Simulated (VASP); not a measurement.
# Mg2AlCdC6N6 (Fm-3m) in VASP: relaxation of cell and atoms with PBE

Aim: the relaxation of cell and atoms of Mg2AlCdC6N6 with PBE.

Program: VASP 6.6.1. These are calculated values, not measurements. Logs are shortened: lines on timing, memory, paths and dates and some standing lists are left out, and cuts for length are marked.

### 1 The cell of the first run

The structure is cubic, space group Fm-3m (No. 225). Conventional cell: a = 10.285 Å, b = 10.285 Å, c = 10.285 Å, α = 90.00°, β = 90.00°, γ = 90.00°. Within 4.8 Å of Mg (site symmetry -43m) lie 12 N at 3.67 Å and 12 C at 3.70 Å and 4 Al at 4.45 Å and 4 Cd at 4.45 Å. Al (site symmetry m-3m) has 6 C at 1.88 Å within 2.5 Å. Within 2.8 Å of Cd (site symmetry m-3m) lie 6 N at 2.10 Å. Within 1.6 Å of C (site symmetry 4mm) lie 1 N at 1.17 Å. Within 1.6 Å of N (site symmetry 4mm) lie 1 C at 1.17 Å.

### 2 Relaxation of cell and atoms, PBE, collinear spin, ferromagnetic start

INCAR reads:

```
SYSTEM = Mg2AlCdC6N6
  ALGO = Normal
  EDIFF = 1E-7
  EDIFFG = -0.04
  ENCUT = 600
  GGA = PE
  GGA_COMPAT = .False.
  IBRION = 2
  ISIF = 3
  ISMEAR = 0
  ISPIN = 2
  LASPH = .True.
  LCHARG = .False.
  LORBIT = 11
  LREAL = .False.
  LWAVE = .False.
  MAGMOM = 0 0 0 0 1 1 1 1 1 1 1 1 1 1 1 1
  NELM = 200
  NELMIN = 4
  NSW = 90
  PREC = Accurate
  SIGMA = 0.1
```

KPOINTS reads:

```
k-points
0
Gamma
  4 4 4
  0 0 0
```

POSCAR reads:

```
Mg2AlCdC6N6
1.0
    0.0000000000      5.1425000000      5.1425000000
    5.1425000000      0.0000000000      5.1425000000
    5.1425000000      5.1425000000      0.0000000000
Mg Al Cd C N
2 1 1 6 6
Direct
    0.2500000000      0.2500000000      0.2500000000
    0.7500000000      0.7500000000      0.7500000000
    0.0000000000      0.0000000000      0.0000000000
    0.5000000000      0.5000000000      0.5000000000
    0.8176956700      0.1823043300      0.1823043300
    0.1823043300      0.8176956700      0.1823043300
    0.1823043300      0.1823043300      0.8176956700
    0.1823043300      0.8176956700      0.8176956700
    0.8176956700      0.1823043300      0.8176956700
    0.8176956700      0.8176956700      0.1823043300
    0.7039377700      0.2960622300      0.2960622300
    0.2960622300      0.7039377700      0.2960622300
    0.2960622300      0.2960622300      0.7039377700
    0.2960622300      0.7039377700      0.7039377700
    0.7039377700      0.2960622300      0.7039377700
    0.7039377700      0.7039377700      0.2960622300
```

Potentials or basis: VASP PAW PBE potentials, release 64 (Mg, Al, Cd, C, N).

The run is started by

```sh
$ cat potpaw_PBE.64/Mg/POTCAR potpaw_PBE.64/Al/POTCAR potpaw_PBE.64/Cd/POTCAR potpaw_PBE.64/C/POTCAR potpaw_PBE.64/N/POTCAR > POTCAR
$ mpirun -np 1 vasp_std > vasp.out
```

OUTCAR:

```text
SYSTEM = Mg2AlCdC6N6
   EDIFF = 1E-7
   EDIFFG = -0.04
   ENCUT = 600
   GGA = PE
   IBRION = 2
   ISIF = 3
   ISMEAR = 0
   ISPIN = 2
   LASPH = .True.
   LORBIT = 11
   LREAL = .False.
   NELM = 200
   NELMIN = 4
   NSW = 90
   PREC = Accurate

 ion  position               nearest neighbor table
   1  0.250  0.250  0.250-
   2  0.750  0.750  0.750-
   3  0.000  0.000  0.000-   5 1.88   6 1.88   7 1.88   8 1.88   9 1.88  10 1.88
   4  0.500  0.500  0.500-  11 2.10  12 2.10  13 2.10  14 2.10  15 2.10  16 2.10
   5  0.818  0.182  0.182-  11 1.17   3 1.88
   6  0.182  0.818  0.182-  12 1.17   3 1.88
   7  0.182  0.182  0.818-  13 1.17   3 1.88
   8  0.182  0.818  0.818-  14 1.17   3 1.88
   9  0.818  0.182  0.818-  15 1.17   3 1.88
  10  0.818  0.818  0.182-  16 1.17   3 1.88
  11  0.704  0.296  0.296-   5 1.17   4 2.10
  12  0.296  0.704  0.296-   6 1.17   4 2.10
  13  0.296  0.296  0.704-   7 1.17   4 2.10
  14  0.296  0.704  0.704-   8 1.17   4 2.10
  15  0.704  0.296  0.704-   9 1.17   4 2.10
  16  0.704  0.704  0.296-  10 1.17   4 2.10

  LATTYP: Found a face centered cubic cell.
 ALAT       =    10.2850000000

  Lattice vectors:

 A1 = (   0.0000000000,   5.1425000000,   5.1425000000)
 A2 = (   5.1425000000,   0.0000000000,   5.1425000000)
 A3 = (   5.1425000000,   5.1425000000,   0.0000000000)

Analysis of symmetry for initial positions (statically):
=====================================================================
 Subroutine PRICEL returns:
 Original cell was already a primitive cell.

 Routine SETGRP: Setting up the symmetry group for a
 face centered cubic supercell.

 Subroutine GETGRP returns: Found 48 space group operations
 (whereof 48 operations were pure point group operations)
 out of a pool of 48 trial point group operations.

The static configuration has the point symmetry O_h .

Analysis of symmetry for dynamics (positions and initial velocities):
=====================================================================
 Subroutine PRICEL returns:
 Original cell was already a primitive cell.

 Routine SETGRP: Setting up the symmetry group for a
 face centered cubic supercell.

 Subroutine GETGRP returns: Found 48 space group operations
 (whereof 48 operations were pure point group operations)
 out of a pool of 48 trial point group operations.

The dynamic configuration has the point symmetry O_h .

Analysis of structural, dynamic, and magnetic symmetry:
=====================================================================
 Subroutine PRICEL returns:
 Original cell was already a primitive cell.

 Routine SETGRP: Setting up the symmetry group for a
 face centered cubic supercell.

 Subroutine GETGRP returns: Found 48 space group operations
 (whereof 48 operations were pure point group operations)
 out of a pool of 48 trial point group operations.

The overall configuration has the point symmetry O_h .

 Subroutine INISYM returns: Found 48 space group operations
 (whereof 48 operations are pure point group operations),
 and found     1 'primitive' translations

----------------------------------------------------------------------------------------

                                     Primitive cell

  volume of cell :     271.9900

  direct lattice vectors                    reciprocal lattice vectors
     0.000000000  5.142500000  5.142500000    -0.097228974  0.097228974  0.097228974
     5.142500000  0.000000000  5.142500000     0.097228974 -0.097228974  0.097228974
     5.142500000  5.142500000  0.000000000     0.097228974  0.097228974 -0.097228974

  length of vectors
     7.272593245  7.272593245  7.272593245     0.168405523  0.168405523  0.168405523

  position of ions in fractional coordinates (direct lattice)
     0.250000000  0.250000000  0.250000000
     0.750000000  0.750000000  0.750000000
     0.000000000  0.000000000  0.000000000
     0.500000000  0.500000000  0.500000000
     0.817695670  0.182304330  0.182304330
     0.182304330  0.817695670  0.182304330
[... 8 lines left out ...]
     0.703937770  0.296062230  0.703937770
     0.703937770  0.703937770  0.296062230

  ion indices of the primitive-cell ions
   primitive index   ion index
[... 47 lines left out ...]
  0.500000  0.000000  0.000000      4.000000
  0.250000  0.250000  0.000000      6.000000
  0.500000  0.250000  0.000000     24.000000
 -0.250000  0.250000  0.000000     12.000000
  0.500000  0.500000  0.000000      3.000000
 -0.250000  0.500000  0.250000      6.000000
   k-points           NKPTS =      8   k-points in BZ     NKDIM =      8   number of bands    NBANDS=     51
   number of dos      NEDOS =    301   number of ions     NIONS =     16
   total plane-waves  NPLWV = 216000
   dimension x,y,z NGX =    60 NGY =   60 NGZ =   60
   dimension x,y,z NGXF=   120 NGYF=  120 NGZF=  120
   ions per type =               2   1   1   6   6
   NGX,Y,Z   is equivalent  to a cutoff of  13.72, 13.72, 13.72 a.u.
   NGXF,Y,Z  is equivalent  to a cutoff of  27.43, 27.43, 27.43 a.u.
 SYSTEM =  Mg2AlCdC6N6
   PREC   = accura    normal or accurate (medium, high low for compatibility)
   ISTART =      0    job   : 0-new  1-cont  2-samecut
   ICHARG =      2    charge: 1-file 2-atom 10-const
   ISPIN  =      2    spin polarized calculation?
   LNONCOLLINEAR =      F non collinear calculations
   LSORBIT =      F    spin-orbit coupling
   LASPH  =      T    aspherical Exc in radial PAW
   ENCUT  =  600.0 eV  44.10 Ry    6.64 a.u.  14.53 14.53 14.53*2*pi/ulx,y,z
   NELM   =    200;   NELMIN=  4; NELMDL= -5     # of ELM steps
   EDIFF  = 0.1E-06   stopping-criterion for ELM
   LREAL  =      F    real-space projection
   EDIFFG = -.4E-01   stopping-criterion for IOM
   NSW    =     90    number of steps for IOM
   IBRION =      2    ionic relax: 0-MD 1-quasi-New 2-CG
   NFREE  =      1    steps in history (QN), initial steepest desc. (CG)
   ISIF   =      3    stress and relaxation
   ISYM   =      2    0-nonsym 1-usesym 2-fastsym
   POTIM  = 0.5000    time-step for ionic-motion
   TEBEG  =    0.0;   TEEND  =   0.0 temperature during run
   PSTRESS=    0.0 pullay stress
   NELECT =      73.0000    total number of electrons
   NUPDOWN=      -1.0000    fix difference up-down
   EMIN   =  10.00;   EMAX   =-10.00  energy-range for DOS
   EFERMI =   0.00;   METHOD = LEGACY
   ISMEAR =     0;   SIGMA  =   0.10  broadening in eV -4-tet -1-fermi 0-gaus
   EFERMI_NEDOS =   21; number of points for ismear=-14 and -15
   IALGO  =     38    algorithm
   IMIX   =      4    mixing-type and parameters
     AMIX     =   0.40;   BMIX     =  1.00
     AMIX_MAG =   1.60;   BMIX_MAG =  1.00
  volume/ion in A,a.u.               =      17.00       114.72
  Fermi-wavevector in a.u.,A,eV,Ry     =   1.056002  1.995555 15.172409  1.115141
  Thomas-Fermi vector in A             =   2.191222
   LORBIT       =     11    0 simple, 1 ext, 2 COOP (PROOUT), +10 PAW based schemes
   GGA     = PE    functional components
   LHFCALC =     F    Hartree Fock is set to
   AEXX    =    0.0000 exact exchange contribution
   IVDW    =     0    specifies the selected vdW correction
   LEPSILON=     F    determine dielectric tensor
   LRPA    =     F    only Hartree local field effects (RPA)
 conjugate gradient relaxation of ions
 spin polarized calculation
 Gauss-broadening in eV      SIGMA  =   0.10
  energy-cutoff  :      600.00
  volume of cell :      271.99
 maximum number of plane-waves:      9185
 NGX is ok and might be reduce to    60

--------------------------------------- Ionic step        1  -------------------------------------------

 number of electron      72.9999991 magnetization       4.3936560

 number of electron      72.9999993 magnetization      -0.9999743

 Free energy of the ion-electron system (eV)
  ---------------------------------------------------
  ext. energy  EPLUGINS =         0.00000000
  ---------------------------------------------------
  free energy    TOTEN  =      -102.31625153 eV

  energy without entropy =     -102.29872816  energy(sigma->0) =     -102.30748985

------------------------ aborting loop because EDIFF is reached ----------------------------------------

  FORCE on cell =-STRESS in cart. coord.  units (eV):
  Direction    XX          YY          ZZ          XY          YZ          ZX
  --------------------------------------------------------------------------------------
  -------------------------------------------------------------------------------------
  Total       26.9060203     26.9060203     26.9060203      0.0000000      0.0000000     -0.0000000
  in kB      158.4919289    158.4919289    158.4919289      0.0000000      0.0000000     -0.0000000
  external PRESSURE =     158.4919289 kB  Pullay stress =       0.0000000 kB
[... 131 lines left out ...]
  FREE ENERGIE OF THE ION-ELECTRON SYSTEM (eV)
  ---------------------------------------------------
  free  energy   TOTEN  =      -103.2742587008 eV

  energy  without entropy=     -103.2532046567  energy(sigma->0) =     -103.26373168

 E-fermi :   0.0046     XC(G=0):  -7.2031

 val. band max:       -0.0055173302   @ k =   0.0000   0.0000   0.0000
 cond. band min:       0.0458279180   @ k =   0.2500   0.0000   0.0000
 fundamental gap:      0.0513452483
 Fermi energy:         0.0046013044

 spin component 1

 k-point     1 :       0.0000    0.0000    0.0000
  band No.  band energies     occupation
      1     -18.2520      1.00000
      2     -18.1277      1.00000
      3     -18.1277      1.00000
      4     -18.1277      1.00000
      5     -18.0906      1.00000
      6     -18.0905      1.00000
[... 808 lines left out ...]
     47       3.8559      0.00000
     48       3.9486      0.00000
 [bands above 48 left out]

[... ionic steps 4 to 15 ...]

--------------------------------------- Ionic step       16  -------------------------------------------

 number of electron      72.9999998 magnetization      -1.0000000

------------------------ aborting loop because EDIFF is reached ----------------------------------------
[... 95 lines left out ...]
--------------------------------------- Ionic step       18  -------------------------------------------

 number of electron      72.9999998 magnetization      -1.0000000

 Free energy of the ion-electron system (eV)
  ---------------------------------------------------
  ext. energy  EPLUGINS =         0.00000000
  ---------------------------------------------------
  free energy    TOTEN  =      -106.17423625 eV

  energy without entropy =     -106.14418369  energy(sigma->0) =     -106.15920997

 E-fermi :  -0.0520     XC(G=0):  -7.1632

 val. band max:       -0.0589778207   @ k =   0.0000   0.0000   0.0000
 cond. band min:      -0.0098364824   @ k =   0.2500   0.0000   0.0000
 fundamental gap:      0.0491413382
 Fermi energy:        -0.0519771804

 spin component 1

 k-point     1 :       0.0000    0.0000    0.0000
  band No.  band energies     occupation
      1     -18.2798      1.00000
      2     -18.1600      1.00000
      3     -18.1600      1.00000
      4     -18.1600      1.00000
      5     -18.1233      1.00000
      6     -18.1233      1.00000
[... 808 lines left out ...]
     47       3.8048      0.00000
     48       3.8916      0.00000
 [bands above 48 left out]

------------------------ aborting loop because EDIFF is reached ----------------------------------------

  FORCE on cell =-STRESS in cart. coord.  units (eV):
  Direction    XX          YY          ZZ          XY          YZ          ZX
  --------------------------------------------------------------------------------------
  -------------------------------------------------------------------------------------
  Total       -0.0834535     -0.0834535     -0.0834535      0.0000000      0.0000000      0.0000000
  in kB       -0.3778932     -0.3778932     -0.3778932      0.0000000      0.0000000      0.0000000
  external PRESSURE =      -0.3778932 kB  Pullay stress =       0.0000000 kB
[... 31 lines left out ...]
  FREE ENERGIE OF THE ION-ELECTRON SYSTEM (eV)
  ---------------------------------------------------
  free  energy   TOTEN  =      -106.1742362505 eV

  energy  without entropy=     -106.1441836887  energy(sigma->0) =     -106.15920997

 reached required accuracy - stopping structural energy minimisation

 total charge

# of ion       s       p       d       tot
------------------------------------------
    1        0.312   0.002   0.000   0.315
    2        0.312   0.002   0.000   0.315
    3        0.302   0.395   0.000   0.697
    4        0.264   0.244   9.654  10.161
    5        0.971   1.634   0.000   2.605
    6        0.971   1.634   0.000   2.605
[... 8 lines left out ...]
   15        1.314   2.546   0.000   3.860
   16        1.314   2.546   0.000   3.860
--------------------------------------------------
tot         14.902  25.722   9.654  50.278

 magnetization (x)

# of ion       s       p       d       tot
------------------------------------------
    1       -0.107  -0.000  -0.000  -0.107
    2       -0.107  -0.000  -0.000  -0.107
    3        0.000  -0.000   0.000  -0.000
    4        0.000   0.000  -0.000   0.000
    5       -0.000  -0.002   0.000  -0.002
    6       -0.000  -0.002   0.000  -0.002
[... 8 lines left out ...]
   15       -0.000  -0.006   0.000  -0.006
   16       -0.000  -0.006   0.000  -0.006
--------------------------------------------------
tot         -0.216  -0.044  -0.000  -0.260
```

Wall time 67 min (1 thread of Intel Xeon Platinum 8559C (Emerald Rapids), shared host); peak memory 0.84 GiB.

Results:

```
Free energy                                           : -106.1742 eV
Relaxed volume                                        : 22.11 Å³/atom
Relaxed cell                                          : a = 7.939 Å, b = 7.939 Å, c = 7.939 Å, α = 60.00°, β = 60.00°, γ = 60.00°
Space group after relaxing (to 0.1 Å)                 : Fm-3m (No. 225)
Pressure after relaxing                               : 0.0 GPa
Largest force after relaxing                          : 0.007 eV/Å
Band gap on the k mesh                                : zero (filled and empty bands overlap)
Net moment                                            : -1.00 μB per cell
Site moments                                          : Mg -0.11; Al -0.00; Cd +0.00; C -0.00; N -0.01 μB
Valence electrons inside the program's atomic spheres : Mg 0.32; Al 0.70; Cd 10.16; C 2.60; N 3.86
```

Forces in eV/Å, atoms in the order of the input:
```
Mg   0.000  0.000  0.000
Mg   0.000  0.000  0.000
Al   0.000  0.000  0.000
Cd   0.000  0.000  0.000
C   -0.005  0.000  0.000
C    0.000 -0.005  0.000
C    0.000  0.000 -0.005
C    0.005  0.000  0.000
C    0.000  0.005  0.000
C    0.000  0.000  0.005
N   -0.007  0.000  0.000
N    0.000 -0.007  0.000
N    0.000  0.000 -0.007
N    0.007  0.000  0.000
N    0.000  0.007  0.000
N    0.000  0.000  0.007
```

Final structure:
```
Mg Al Cd C N
1.0
     0.00000    5.61374    5.61374
     5.61374    0.00000    5.61374
     5.61374    5.61374    0.00000
Mg Al Cd C N
2 1 1 6 6
Direct
  0.25000 0.25000 0.25000
  0.75000 0.75000 0.75000
  0.00000 0.00000 0.00000
  0.50000 0.50000 0.50000
  0.81387 0.18613 0.18613
  0.18613 0.81387 0.18613
  0.18613 0.18613 0.81387
  0.18613 0.81387 0.81387
  0.81387 0.18613 0.81387
  0.81387 0.81387 0.18613
  0.70961 0.29039 0.29039
  0.29039 0.70961 0.29039
  0.29039 0.29039 0.70961
  0.29039 0.70961 0.70961
  0.70961 0.29039 0.70961
  0.70961 0.70961 0.29039
```

Levels at points of the mesh, in eV from the Fermi level:
Spin up:
```tsv
k point	band 34	band 35	band 36	band 37	band 38	band 39
(0.00, 0.00, 0.00)	-2.70	-2.70	-0.57	-0.01	2.28	2.28
(0.50, 0.00, 0.00)	-3.27	-3.27	-0.05	-0.03	2.24	2.50
(0.50, 0.50, 0.00)	-3.40	-2.69	-0.02	0.15	2.34	2.74
```
Spin down:
```csv
k point,band 34,band 35,band 36,band 37,band 38,band 39,band 40,band 41
"(0.00, 0.00, 0.00)",-2.70,-2.70,-1.06,-0.56,2.27,2.27,2.27,3.43
"(0.50, 0.00, 0.00)",-3.28,-3.28,-0.57,-0.56,2.19,2.48,2.48,3.01
"(0.50, 0.50, 0.00)",-3.40,-2.69,-0.54,-0.38,2.34,2.42,2.69,2.69
```

Caveat: the volume moved by over 15 % at a fixed basis, so the end points are rough.

The gap in the log of VASP goes by the Fermi energy; the results here count the filled bands.